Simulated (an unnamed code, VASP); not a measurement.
## NaF: VASP beside the unnamed code

```xyz
6
Lattice="4.9212 2.8413 1.0248 -4.9212 2.8413 1.0248 0.0000 -5.6825 1.0248" Properties=species:S:1:pos:R:3 pbc="T T T"
Na    0.0000    1.7641    0.7584
Na    1.5278   -0.8821    0.7584
Na   -1.5278   -0.8821    0.7584
F     0.0000   -1.7692    2.3160
F    -1.5322    0.8846    2.3160
F     1.5322    0.8846    2.3160
```

Alike in both runs: task single point; functional PBE; k mesh 6 × 6 × 6; occupations gaussian, width 0.1 eV; no spin polarisation.

|  | VASP | unnamed code |
| --- | --- | --- |
| version | VASP 6.6.1 | unnamed code |
| potentials or method | VASP PAW PBE potentials, release 64 (Na_pv, F) | scalar-relativistic, plane waves, PAW |
| plane-wave cutoff (eV) | 600 | 420 |
| valence electrons in the cell | 42 | 48 |

VASP gave:

```
gap on the k mesh at the Fermi level (eV) : 5.46
least direct gap on the mesh (eV)         : 5.46
pressure (GPa)                            : -0.1
rms of the force components (eV/Å)        : 0.005
```

Q: What did the unnamed code give for the same quantities?

A: gap on the k mesh at the Fermi level (eV): 5.47; least direct gap on the mesh (eV): 5.47; pressure (GPa): 0.0; rms of the force components (eV/Å): 0.002.

Atom by atom the forces differ by 0.003 eV/Å (rms over components). With one functional, cell and mesh, what is left measures potentials, basis and numerics. VASP's potentials hold 42 valence electrons a cell and the unnamed code's 48, so a difference there can come from the potentials and not from the codes.

Time and hardware:

- unnamed code: 1.6 s of wall time on 4 threads of an Arm Neoverse V2, started by `dft run input.yaml --threads 4 --pin off --max-ram 8192MiB --backend cpu --events-out ev --progress --plain --runs-dir out`.

Each run was timed once on a shared host, so it is rough. A time includes anything else that the run computed. The unnamed code was a development build. These times show the scale of the cost.
